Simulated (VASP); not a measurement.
# HgTe (P3_121) in VASP: a series of runs

Runs on HgTe. Level: PBEsol. Tasks: single point.

Everything below comes from runs of VASP 6.6.1. Logs are shortened: lines on timing, memory, paths and dates and some standing lists are left out, and cuts for length are marked.

## 1. The cell of the first run

It takes space group P3_121 (No. 152, trigonal). The conventional cell has a = 4.655 Å, b = 4.655 Å, c = 10.423 Å, α = 90.00°, β = 90.00°, γ = 120.00°. Within 3.7 Å of Hg (site symmetry 2) lie 6 Te at 2.72 to 3.69 Å. Te (site symmetry 2) has 6 Hg at 2.72 to 3.69 Å within 3.7 Å.

## 2. Single point, PBEsol

File INCAR:

```
SYSTEM = HgTe
PREC = Accurate
ENCUT = 500
EDIFF = 1E-6
ISMEAR = 0
SIGMA = 0.01
LREAL = .False.
LASPH = .True.
NELM = 120
ALGO = Normal
ISIF = 2
LWAVE = .False.
LCHARG = .False.
GGA = PS
NBANDS = 36
GGA_COMPAT = .False.
```

File KPOINTS:

```
regular mesh
0
Gamma
  4 4 2
  0 0 0
```

File POSCAR:

```
HgTe
1.0
    4.6554380000      0.0000000000      0.0000000000
   -2.3277190000      4.0317270000      0.0000000000
    0.0000000000      0.0000000000     10.4231890000
Hg Te
3 3
Direct
    0.3161420000      0.3161420000      0.0000000000
    0.0000000000      0.6838580000      0.6666666667
    0.6838580000      0.0000000000      0.3333333333
    0.4855710000      0.4855710000      0.5000000000
    0.0000000000      0.5144290000      0.1666666667
    0.5144290000      0.0000000000      0.8333333333
```

Potentials or basis: VASP PAW PBE potentials, release 64 (Hg, Te).

Launch:

```sh
> cat potpaw_PBE.64/Hg/POTCAR potpaw_PBE.64/Te/POTCAR > POTCAR
> mpirun -np 1 vasp_std > vasp.out
```

OUTCAR:

```text
SYSTEM = HgTe
   PREC = Accurate
   ENCUT = 500
   EDIFF = 1E-6
   ISMEAR = 0
   LREAL = .False.
   LASPH = .True.
   NELM = 120
   ISIF = 2
   GGA = PS

 ion  position               nearest neighbor table
   1  0.316  0.316  0.000-   6 2.72   5 2.72   6 3.33   5 3.33   5 3.69   6 3.69
   2  0.000  0.684  0.667-   6 2.72   4 2.72   6 3.33   4 3.33   4 3.69   6 3.69
   3  0.684  0.000  0.333-   5 2.72   4 2.72   5 3.33   4 3.33   5 3.69   4 3.69
   4  0.486  0.486  0.500-   3 2.72   2 2.72   3 3.33   2 3.33   2 3.69   3 3.69
   5  0.000  0.514  0.167-   3 2.72   1 2.72   3 3.33   1 3.33   1 3.69   3 3.69
   6  0.514  0.000  0.833-   2 2.72   1 2.72   2 3.33   1 3.33   2 3.69   1 3.69

  LATTYP: Found a hexagonal cell.
 ALAT       =     4.6554380000
 C/A-ratio  =     2.2389276798

  Lattice vectors:

 A1 = (   4.6554380000,   0.0000000000,   0.0000000000)
 A2 = (  -2.3277190000,   4.0317270000,   0.0000000000)
 A3 = (   0.0000000000,   0.0000000000,  10.4231890000)

Analysis of symmetry for initial positions (statically):
=====================================================================
 Subroutine PRICEL returns:
 Original cell was already a primitive cell.

 Routine SETGRP: Setting up the symmetry group for a
 hexagonal supercell.

 Subroutine GETGRP returns: Found  6 space group operations
 (whereof  2 operations were pure point group operations)
 out of a pool of 24 trial point group operations.

The static configuration has the point symmetry C_2 .
 The point group associated with its full space group is D_3 .

Analysis of symmetry for dynamics (positions and initial velocities):
=====================================================================
 Subroutine PRICEL returns:
 Original cell was already a primitive cell.

 Routine SETGRP: Setting up the symmetry group for a
 hexagonal supercell.

 Subroutine GETGRP returns: Found  6 space group operations
 (whereof  2 operations were pure point group operations)
 out of a pool of 24 trial point group operations.

The dynamic configuration has the point symmetry C_2 .
 The point group associated with its full space group is D_3 .

 Subroutine INISYM returns: Found  6 space group operations
 (whereof  2 operations are pure point group operations),
 and found     1 'primitive' translations

----------------------------------------------------------------------------------------

                                     Primitive cell
[... 84 lines left out ...]
   EDIFFG = 0.1E-04   stopping-criterion for IOM
   NSW    =      0    number of steps for IOM
   IBRION =     -1    ionic relax: 0-MD 1-quasi-New 2-CG
   NFREE  =      0    steps in history (QN), initial steepest desc. (CG)
   ISIF   =      2    stress and relaxation
   ISYM   =      2    0-nonsym 1-usesym 2-fastsym
   POTIM  = 0.5000    time-step for ionic-motion
   TEBEG  =    0.0;   TEEND  =   0.0 temperature during run
   PSTRESS=    0.0 pullay stress
   NELECT =      54.0000    total number of electrons
   NUPDOWN=      -1.0000    fix difference up-down
   EMIN   =  10.00;   EMAX   =-10.00  energy-range for DOS
   EFERMI =   0.00;   METHOD = LEGACY
   ISMEAR =     0;   SIGMA  =   0.01  broadening in eV -4-tet -1-fermi 0-gaus
   EFERMI_NEDOS =   21; number of points for ismear=-14 and -15
   IALGO  =     38    algorithm
   IMIX   =      4    mixing-type and parameters
     AMIX     =   0.40;   BMIX     =  1.00
     AMIX_MAG =   1.60;   BMIX_MAG =  1.00
  volume/ion in A,a.u.               =      32.61       220.04
  Fermi-wavevector in a.u.,A,eV,Ry     =   1.065914  2.014285 15.458555  1.136172
  Thomas-Fermi vector in A             =   2.201481
   LORBIT       =      0    0 simple, 1 ext, 2 COOP (PROOUT), +10 PAW based schemes
   GGA     = PS    functional components
   LHFCALC =     F    Hartree Fock is set to
   AEXX    =    0.0000 exact exchange contribution
   IVDW    =     0    specifies the selected vdW correction
   LEPSILON=     F    determine dielectric tensor
   LRPA    =     F    only Hartree local field effects (RPA)
 non-spin polarized calculation
 Gauss-broadening in eV      SIGMA  =   0.01
  energy-cutoff  :      500.00
  volume of cell :      195.64
 maximum number of plane-waves:      5018
 NGX is ok and might be reduce to    36
   NGX = 17   NGY = 17   NGZ = 39

 number of electron      53.9999996 magnetization

 Free energy of the ion-electron system (eV)
  ---------------------------------------------------
  ext. energy  EPLUGINS =         0.00000000
  ---------------------------------------------------
  free energy    TOTEN  =       -12.72684811 eV

  energy without entropy =      -12.72684811  energy(sigma->0) =      -12.72684811

 E-fermi :   3.1933     XC(G=0):  -9.2856

 val. band max:        3.1084550728   @ k =   0.0000   0.0000   0.5000
 cond. band min:       3.6936108927   @ k =   0.0000   0.0000   0.0000
 fundamental gap:      0.5851558199
 Fermi energy:         3.1932791149

 k-point     1 :       0.0000    0.0000    0.0000
  band No.  band energies     occupation
      1      -8.8015      2.00000
      2      -7.9518      2.00000
      3      -7.9518      2.00000
      4      -4.1739      2.00000
      5      -4.1739      2.00000
      6      -3.9020      2.00000
[... 301 lines left out ...]
     35       8.4884      0.00000
     36       8.7334      0.00000

------------------------ aborting loop because EDIFF is reached ----------------------------------------

  FORCE on cell =-STRESS in cart. coord.  units (eV):
  Direction    XX          YY          ZZ          XY          YZ          ZX
  --------------------------------------------------------------------------------------
  -------------------------------------------------------------------------------------
  Total       -1.5329587     -1.5329582     -2.1878855      0.0000000     -0.0000000      0.0000000
  in kB      -12.5541917    -12.5541881    -17.9177261      0.0000000     -0.0000000      0.0000000
  external PRESSURE =     -14.3420353 kB  Pullay stress =       0.0000000 kB

 VOLUME and BASIS-vectors are now :
 -----------------------------------------------------------------------------
  energy-cutoff  :      500.00
  volume of cell :      195.64
      direct lattice vectors                 reciprocal lattice vectors
     4.655438000  0.000000000  0.000000000     0.214802560  0.124016333  0.000000000
    -2.327719000  4.031727000  0.000000000     0.000000000  0.248032667  0.000000000
     0.000000000  0.000000000 10.423189000     0.000000000  0.000000000  0.095939928

 POSITION                                       TOTAL-FORCE (eV/Angst)
 -----------------------------------------------------------------------------------
      0.73589      1.27460      0.00000         0.010030      0.017372     -0.000000
     -1.59183      2.75713      6.94879         0.010030     -0.017372      0.000000
      3.18366      0.00000      3.47440        -0.020060     -0.000000      0.000000
      1.13027      1.95769      5.21159        -0.007353     -0.012737     -0.000000
     -1.19745      2.07404      1.73720        -0.007353      0.012737     -0.000000
      2.39489      0.00000      8.68599         0.014707     -0.000000     -0.000000
 -----------------------------------------------------------------------------------
    total drift:                                0.000000      0.000003      0.000000

  FREE ENERGIE OF THE ION-ELECTRON SYSTEM (eV)
  ---------------------------------------------------
  free  energy   TOTEN  =       -12.7268481148 eV

  energy  without entropy=      -12.7268481148  energy(sigma->0) =      -12.72684811
```

OSZICAR:

```text
N       E                     dE             d eps       ncg     rms          rms(c)
DAV:   1     0.342498393392E+03    0.34250E+03   -0.23175E+04   576   0.127E+03
DAV:   2     0.680099250455E+01   -0.33570E+03   -0.32327E+03   616   0.296E+02
DAV:   3    -0.132333041719E+02   -0.20034E+02   -0.19871E+02   676   0.697E+01
DAV:   4    -0.135216697652E+02   -0.28837E+00   -0.28805E+00   664   0.742E+00
DAV:   5    -0.135255437731E+02   -0.38740E-02   -0.38740E-02   676   0.921E-01    0.117E+01
DAV:   6    -0.127617904775E+02    0.76375E+00   -0.19834E+00   612   0.116E+01    0.949E+00
DAV:   7    -0.127352167810E+02    0.26574E-01   -0.50965E-01   616   0.302E+00    0.334E+00
DAV:   8    -0.127276398194E+02    0.75770E-02   -0.52400E-02   612   0.176E+00    0.923E-01
DAV:   9    -0.127269936826E+02    0.64614E-03   -0.66664E-03   616   0.622E-01    0.209E-01
DAV:  10    -0.127268376464E+02    0.15604E-03   -0.61249E-04   612   0.212E-01    0.913E-02
DAV:  11    -0.127268672625E+02   -0.29616E-04   -0.41588E-04   608   0.129E-01    0.825E-02
DAV:  12    -0.127268495460E+02    0.17716E-04   -0.64367E-05   588   0.563E-02    0.536E-02
DAV:  13    -0.127268511577E+02   -0.16118E-05   -0.28467E-06   564   0.894E-03    0.664E-02
DAV:  14    -0.127268482496E+02    0.29082E-05   -0.21659E-05   596   0.312E-02    0.490E-02
DAV:  15    -0.127268481148E+02    0.13482E-06   -0.22454E-06   404   0.756E-03
   1 F= -.12726848E+02 E0= -.12726848E+02  d E =-.996034E-35
```

Wall time 2.1 min (1 thread of Intel Xeon 8481C, shared host); peak memory 0.32 GiB.

What came out:

```yaml
Free_energy: -12.7268 eV
Pressure: -1.4 GPa
Largest_force: 0.020 eV/Å
Band_gap_on_the_k_mesh: 0.59 eV (least direct gap 0.77 eV)
```

Forces on the atoms (eV/Å):
```
Hg   0.010  0.017  0.000
Hg   0.010 -0.017  0.000
Hg  -0.020  0.000  0.000
Te  -0.007 -0.013  0.000
Te  -0.007  0.013  0.000
Te   0.015  0.000  0.000
```

Stress tensor (GPa, compression positive):
```
-1.26  0.00  0.00
 0.00 -1.26  0.00
 0.00  0.00 -1.79
```

Levels at points of the mesh, in eV from the valence-band top:
| k point | band 25 | band 26 | band 27 | band 28 | band 29 | band 30 |
| --- | --- | --- | --- | --- | --- | --- |
| (0.00, 0.00, 0.00) | -0.20 | -0.18 | -0.18 | 0.59 | 2.12 | 2.12 |
| (0.50, 0.00, 0.00) | -1.34 | -1.06 | -0.89 | 0.68 | 1.52 | 1.74 |
| (0.00, 0.00, 0.50) | -0.28 | -0.28 | 0.00 | 1.41 | 1.41 | 2.04 |
| (0.50, 0.00, 0.50) | -1.93 | -1.07 | -0.80 | 0.96 | 1.56 | 2.30 |

Caveat: the PAW data sets were made with another functional, which shifts forces and pressure a little; spin-orbit coupling is left out, which moves the levels of the heavy elements. A k mesh can miss the band edges.

## 3. Single point, PBEsol

File INCAR:

```
PREC = Accurate
ENCUT = 500
EDIFF = 1E-6
ISMEAR = 0
SIGMA = 0.01
LREAL = False
LASPH = True
NELM = 120
ALGO = Normal
ISIF = 2
LWAVE = False
LCHARG = True
GGA = PS
LELF = True
LVHAR = True
NBANDS = 36
GGA_COMPAT = False
```

File KPOINTS:

```
regular mesh
0
Gamma
  2 2 1
```

POSCAR is that of step 2.

Potentials or basis: VASP PAW PBE potentials, release 64 (Hg, Te).

Launch:

```sh
> cat potpaw_PBE.64/Hg/POTCAR potpaw_PBE.64/Te/POTCAR > POTCAR
> mpirun -np 1 vasp_std > vasp.out
```

It took 22 s on 1 thread of Intel Xeon 8481C, shared host; peak memory 0.3 GiB.

Results (log left out):

```yaml
Free_energy: -11.5651 eV
Pressure: 0.9 GPa
Largest_force: 0.063 eV/Å
Band_gap_on_the_k_mesh: 0.73 eV
```

Forces on the atoms (eV/Å):
```
Hg   0.032  0.055  0.000
Hg   0.032 -0.055  0.000
Hg  -0.063  0.000  0.000
Te   0.020  0.035  0.000
Te   0.020 -0.035  0.000
Te  -0.041  0.000  0.000
```

Stress tensor (GPa, compression positive):
```
 1.96  0.00  0.00
 0.00  1.96  0.00
 0.00  0.00 -1.19
```

Levels at points of the mesh, in eV from the valence-band top:
```
           k point  band 25  band 26  band 27  band 28  band 29  band 30
(0.00, 0.00, 0.00)    -0.01     0.00     0.00     0.73     2.24     2.24
(0.50, 0.00, 0.00)    -1.18    -0.91    -0.73     0.79     1.64     1.86
```

Caveat: the k points lie up to 0.78 Å⁻¹ apart; the PAW data sets were made with another functional, which shifts forces and pressure a little; spin-orbit coupling is left out, which moves the levels of the heavy elements.
